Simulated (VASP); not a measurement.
# O2 in VASP: a series of runs

The runs below take O2 through single point, relaxation of the atoms, with PBEsol.

All numbers are computed with VASP 6.6.1; they aren't measurements. Logs are shortened: lines on timing, memory, paths and dates and some standing lists are left out, and cuts for length are marked.

### Step 1. The cell of the first run

The cell holds a molecule in a box, 2 atoms: a = 9.000 Å, b = 9.500 Å, c = 10.000 Å, α = 90.00°, β = 90.00°, γ = 90.00°.

### Step 2. Single point, PBEsol, collinear spin, ferromagnetic start

INCAR

```
PREC = Accurate
ENCUT = 520
EDIFF = 1E-6
ISMEAR = -1
SIGMA = 0.05
LREAL = F
LASPH = T
NELM = 150
ALGO = Normal
ISIF = 2
LWAVE = F
LCHARG = T
ISPIN = 2
MAGMOM = 1 1
LORBIT = 11
GGA = PS
LELF = T
LVHAR = T
NBANDS = 17
```

KPOINTS

```
Automatic mesh
0
Gamma
  1 1 1
```

POSCAR

```
O
1.0
    9.0000000000      0.0000000000      0.0000000000
    0.0000000000      9.5000000000      0.0000000000
    0.0000000000      0.0000000000     10.0000000000
O
2
Direct
    0.5000000000      0.5000000000      0.4395090497
    0.5000000000      0.5000000000      0.5604909503
```

Potentials or basis: VASP PAW PBE potentials, release 64 (O).

The run is started by

```bash
$ cat potpaw_PBE.64/O/POTCAR > POTCAR
$ mpirun -np 1 vasp_gam > vasp.out
```

OUTCAR:

```text
PREC = Accurate
   ENCUT = 520
   EDIFF = 1E-6
   ISMEAR = -1
   LREAL = F
   LASPH = T
   NELM = 150
   ISIF = 2
   ISPIN = 2
   LORBIT = 11
   GGA = PS

 ion  position               nearest neighbor table
   1  0.500  0.500  0.440-   2 1.21
   2  0.500  0.500  0.560-   1 1.21

  LATTYP: Found a simple orthorhombic cell.
 ALAT       =     9.0000000000
 B/A-ratio  =     1.0555555556
 C/A-ratio  =     1.1111111111

  Lattice vectors:

 A1 = (   9.0000000000,   0.0000000000,   0.0000000000)
 A2 = (   0.0000000000,   9.5000000000,   0.0000000000)
 A3 = (   0.0000000000,   0.0000000000,  10.0000000000)

Analysis of symmetry for initial positions (statically):
=====================================================================
 Subroutine PRICEL returns:
 Original cell was already a primitive cell.

 Routine SETGRP: Setting up the symmetry group for a
 simple orthorhombic supercell.

 Subroutine GETGRP returns: Found  8 space group operations
 (whereof  8 operations were pure point group operations)
 out of a pool of  8 trial point group operations.

The static configuration has the point symmetry D_2h.

Analysis of symmetry for dynamics (positions and initial velocities):
=====================================================================
 Subroutine PRICEL returns:
 Original cell was already a primitive cell.

 Routine SETGRP: Setting up the symmetry group for a
 simple orthorhombic supercell.

 Subroutine GETGRP returns: Found  8 space group operations
 (whereof  8 operations were pure point group operations)
 out of a pool of  8 trial point group operations.

The dynamic configuration has the point symmetry D_2h.

Analysis of structural, dynamic, and magnetic symmetry:
=====================================================================
 Subroutine PRICEL returns:
 Original cell was already a primitive cell.

 Routine SETGRP: Setting up the symmetry group for a
 simple orthorhombic supercell.

 Subroutine GETGRP returns: Found  8 space group operations
 (whereof  8 operations were pure point group operations)
 out of a pool of  8 trial point group operations.

The overall configuration has the point symmetry D_2h.

 Subroutine INISYM returns: Found  8 space group operations
 (whereof  8 operations are pure point group operations),
 and found     1 'primitive' translations

----------------------------------------------------------------------------------------

                                     Primitive cell

  volume of cell :     855.0000

  direct lattice vectors                    reciprocal lattice vectors
     9.000000000  0.000000000  0.000000000     0.111111111  0.000000000  0.000000000
     0.000000000  9.500000000  0.000000000     0.000000000  0.105263158  0.000000000
     0.000000000  0.000000000 10.000000000     0.000000000  0.000000000  0.100000000

  length of vectors
     9.000000000  9.500000000 10.000000000     0.111111111  0.105263158  0.100000000

  position of ions in fractional coordinates (direct lattice)
     0.500000000  0.500000000  0.439509050
     0.500000000  0.500000000  0.560490950

  ion indices of the primitive-cell ions
   primitive index   ion index
                 1           1
                 2           2

----------------------------------------------------------------------------------------

 KPOINTS: Automatic mesh

Automatic generation of k-mesh.
 Grid dimensions read from file:
 generate k-points for:    1    1    1

 Generating k-lattice:

  Cartesian coordinates                     Fractional coordinates (reciprocal lattice)
     0.111111111  0.000000000  0.000000000     1.000000000  0.000000000  0.000000000
     0.000000000  0.105263158  0.000000000     0.000000000  1.000000000  0.000000000
     0.000000000  0.000000000  0.100000000     0.000000000  0.000000000  1.000000000

  Length of vectors
     0.111111111  0.105263158  0.100000000

  Shift w.r.t. Gamma in fractional coordinates (k-lattice)
     0.000000000  0.000000000  0.000000000

 Subroutine IBZKPT returns following result:
 ===========================================

 Found      1 irreducible k-points:

 Following reciprocal coordinates:
            Coordinates               Weight
  0.000000  0.000000  0.000000      1.000000
   k-points           NKPTS =      1   k-points in BZ     NKDIM =      1   number of bands    NBANDS=     17
   number of dos      NEDOS =    301   number of ions     NIONS =      2
   total plane-waves  NPLWV = 403200
   dimension x,y,z NGX =    70 NGY =   72 NGZ =   80
   dimension x,y,z NGXF=   140 NGYF=  144 NGZF=  160
   ions per type =               2
   NGX,Y,Z   is equivalent  to a cutoff of  12.93, 12.60, 13.30 a.u.
   NGXF,Y,Z  is equivalent  to a cutoff of  25.86, 25.20, 26.60 a.u.
 SYSTEM =  unknown system
   PREC   = accura    normal or accurate (medium, high low for compatibility)
   ISTART =      0    job   : 0-new  1-cont  2-samecut
   ICHARG =      2    charge: 1-file 2-atom 10-const
   ISPIN  =      2    spin polarized calculation?
   LNONCOLLINEAR =      F non collinear calculations
   LSORBIT =      F    spin-orbit coupling
   LASPH  =      T    aspherical Exc in radial PAW
   ENCUT  =  520.0 eV  38.22 Ry    6.18 a.u.  16.73 17.66 18.59*2*pi/ulx,y,z
   NELM   =    150;   NELMIN=  2; NELMDL= -5     # of ELM steps
   EDIFF  = 0.1E-05   stopping-criterion for ELM
   LREAL  =      F    real-space projection
[... 7 lines left out ...]
   TEBEG  =    0.0;   TEEND  =   0.0 temperature during run
   PSTRESS=    0.0 pullay stress
   NELECT =      12.0000    total number of electrons
   NUPDOWN=      -1.0000    fix difference up-down
   EMIN   =  10.00;   EMAX   =-10.00  energy-range for DOS
   EFERMI =   0.00;   METHOD = LEGACY
   ISMEAR =    -1;   SIGMA  =   0.05  broadening in eV -4-tet -1-fermi 0-gaus
   EFERMI_NEDOS =   21; number of points for ismear=-14 and -15
   IALGO  =     38    algorithm
   IMIX   =      4    mixing-type and parameters
     AMIX     =   0.40;   BMIX     =  1.00
     AMIX_MAG =   1.60;   BMIX_MAG =  1.00
  volume/ion in A,a.u.               =     427.50      2884.91
  Fermi-wavevector in a.u.,A,eV,Ry     =   0.394893  0.746240  2.121703  0.155941
  Thomas-Fermi vector in A             =   1.339966
   LORBIT       =     11    0 simple, 1 ext, 2 COOP (PROOUT), +10 PAW based schemes
   GGA     = PS    functional components
   LHFCALC =     F    Hartree Fock is set to
   AEXX    =    0.0000 exact exchange contribution
   IVDW    =     0    specifies the selected vdW correction
   LEPSILON=     F    determine dielectric tensor
   LRPA    =     F    only Hartree local field effects (RPA)
 spin polarized calculation
  energy-cutoff  :      520.00
  volume of cell :      855.00
 maximum number of plane-waves:     11510
 NGX is ok and might be reduce to    70

 number of electron      12.0000002 magnetization       2.0000001

 Free energy of the ion-electron system (eV)
  ---------------------------------------------------
  ext. energy  EPLUGINS =         0.00000000
  ---------------------------------------------------
  free energy    TOTEN  =       -10.26586071 eV

  energy without entropy =      -10.26586071  energy(sigma->0) =      -10.26586071

 E-fermi :  -5.4928     XC(G=0):  -0.6179

 val. band max:       -6.6224560400   @ k =   0.0000   0.0000   0.0000
 cond. band min:      -4.3590449198   @ k =   0.0000   0.0000   0.0000
 fundamental gap:      2.2634111202
 Fermi energy:        -5.4927855208

 spin component 1

 k-point     1 :       0.0000    0.0000    0.0000
  band No.  band energies     occupation
      1     -32.8677      1.00000
      2     -20.2066      1.00000
      3     -13.3781      1.00000
      4     -13.3781      1.00000
      5     -13.3623      1.00000
      6      -6.6225      1.00000
      7      -6.6225      1.00000
      8      -0.2654      0.00000
      9       0.9551      0.00000
     10       1.2872      0.00000
     11       1.2924      0.00000
     12       1.4494      0.00000
     13       1.5510      0.00000
     14       1.7332      0.00000
     15       2.5143      0.00000
     16       2.8073      0.00000
     17       2.8985      0.00000
 Fermi energy:        -5.4927855208

 spin component 2

 k-point     1 :       0.0000    0.0000    0.0000
  band No.  band energies     occupation
      1     -31.6198      1.00000
      2     -18.4262      1.00000
      3     -12.3315      1.00000
      4     -11.5412      1.00000
      5     -11.5411      1.00000
      6      -4.3590      0.00000
      7      -4.3590      0.00000
      8      -0.1573      0.00000
      9       1.1741      0.00000
     10       1.3488      0.00000
     11       1.4175      0.00000
     12       1.5894      0.00000
     13       1.6128      0.00000
     14       1.8032      0.00000
     15       2.7440      0.00000
     16       2.9745      0.00000
     17       2.9841      0.00000

------------------------ aborting loop because EDIFF is reached ----------------------------------------

  FORCE on cell =-STRESS in cart. coord.  units (eV):
  Direction    XX          YY          ZZ          XY          YZ          ZX
  --------------------------------------------------------------------------------------
  -------------------------------------------------------------------------------------
  Total       -0.0728812     -0.0726669      1.6104473      0.0000000      0.0000000      0.0000000
  in kB       -0.1365714     -0.1361698      3.0178037      0.0000000      0.0000000      0.0000000
  external PRESSURE =       0.9150208 kB  Pullay stress =       0.0000000 kB

 VOLUME and BASIS-vectors are now :
 -----------------------------------------------------------------------------
  energy-cutoff  :      520.00
  volume of cell :      855.00
      direct lattice vectors                 reciprocal lattice vectors
     9.000000000  0.000000000  0.000000000     0.111111111  0.000000000  0.000000000
     0.000000000  9.500000000  0.000000000     0.000000000  0.105263158  0.000000000
     0.000000000  0.000000000 10.000000000     0.000000000  0.000000000  0.100000000

 POSITION                                       TOTAL-FORCE (eV/Angst)
 -----------------------------------------------------------------------------------
      4.50000      4.75000      4.39509         0.000000      0.000000     -1.397771
      4.50000      4.75000      5.60491         0.000000      0.000000      1.397771
 -----------------------------------------------------------------------------------
    total drift:                                0.000000      0.000000      0.000000

  FREE ENERGIE OF THE ION-ELECTRON SYSTEM (eV)
  ---------------------------------------------------
  free  energy   TOTEN  =       -10.2658607117 eV

  energy  without entropy=      -10.2658607110  energy(sigma->0) =      -10.26586071

 total charge

# of ion       s       p       d       tot
------------------------------------------
    1        1.609   3.308   0.000   4.917
    2        1.609   3.308   0.000   4.917
--------------------------------------------------
tot          3.218   6.616   0.000   9.834

 magnetization (x)

# of ion       s       p       d       tot
------------------------------------------
    1        0.009   0.797   0.000   0.806
    2        0.009   0.797   0.000   0.806
--------------------------------------------------
tot          0.018   1.594   0.000   1.612
```

Run time: 68 s. Hardware: 1 thread of AMD EPYC 9R45 (Zen 5), shared host; peak memory 1 GiB.

Results:

* Free energy: -10.2659 eV
* Largest force: 1.398 eV/Å
* Gap between the frontier levels: 2.26 eV
* Net moment: 2.00 μB per cell
* Site moments: O +0.81 μB
* Valence electrons inside the program's atomic spheres: O 4.92

Forces on the atoms (eV/Å):
```
O    0.000  0.000 -1.398
O    0.000  0.000  1.398
```

Caveat: the standard files for N, O and F lose accuracy on very short bonds; the PAW data sets were made with another functional, which shifts forces and pressure a little.

[end of part 1 of 2]
